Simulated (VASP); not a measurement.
The system is HgPtSeF3.

```
CELL_PARAMETERS angstrom
4.80491 0.00000 0.00000
0.00000 4.80491 0.00000
0.00000 0.00000 5.18309
ATOMIC_POSITIONS crystal
Hg 0.00000 0.00000 0.50000
Pt 0.50000 0.50000 0.00000
Se 0.50000 0.50000 0.50000
F 0.00000 0.50000 0.00000
F 0.50000 0.00000 0.00000
F 0.00000 0.00000 0.00000
```

The cell was generated, and may not be a known phase.

| Property | Result |
| --- | --- |
| Program | VASP 6.6.1 |
| Task | relaxation of cell and atoms |
| Functional | PBE |
| Potentials or basis | VASP PAW PBE potentials, release 64 (Hg, Pt, Se, F) |
| Cutoff | 600 eV |
| k mesh | 3 × 3 × 3 |
| Occupations | gaussian, width 0.15 eV |
| Spin | no spin polarisation |

At the start: pressure -10.6 GPa; volume 19.94 Å³/atom.

Task: Where does the relaxation end?

Result: Over 5 steps the energy falls by 157.3 meV/atom and the volume is 16.08 Å³/atom (-19.4 %); space group P4/mmm (No. 123, to 0.1 Å) before and after.

Step by step:
```
step  energy change (eV)  largest force (eV/Å)  pressure (GPa)  volume (Å³)
   1              0.0000                0.0000          -10.62       119.66
   2             -0.9113                0.0000           -0.60        98.20
   3             -0.9119                0.0000           -0.22        97.77
   4             -0.9375                0.0000           -0.09        97.04
   5             -0.9441                0.0000            0.16        96.47
```

Final structure:
```xyz
6
Lattice="4.4430 0.0000 0.0000 0.0000 4.4430 0.0000 0.0000 0.0000 4.8867" Properties=species:S:1:pos:R:3 pbc="T T T"
Hg    0.0000    0.0000    2.4433
Pt    2.2215    2.2215    0.0000
Se    2.2215    2.2215    2.4433
F     0.0000    2.2215    0.0000
F     2.2215    0.0000    0.0000
F     0.0000    0.0000    0.0000
```

Caveat: the k points lie up to 0.47 Å⁻¹ apart in the final cell, too coarse for converged energies and pressures of a metal; the volume moved by over 15 % at a fixed basis, so the end points are rough; an odd number of electrons without spin polarisation forces a metal; a magnetic or distorted state may lie lower.

The PBE cell relaxation behind this (6 atoms in its input) took 3.1 min on one MPI rank of Intel Xeon 8481C. Command: `mpirun -np 1 vasp_std > vasp.out`. The host was shared with other jobs, which can slow a run.
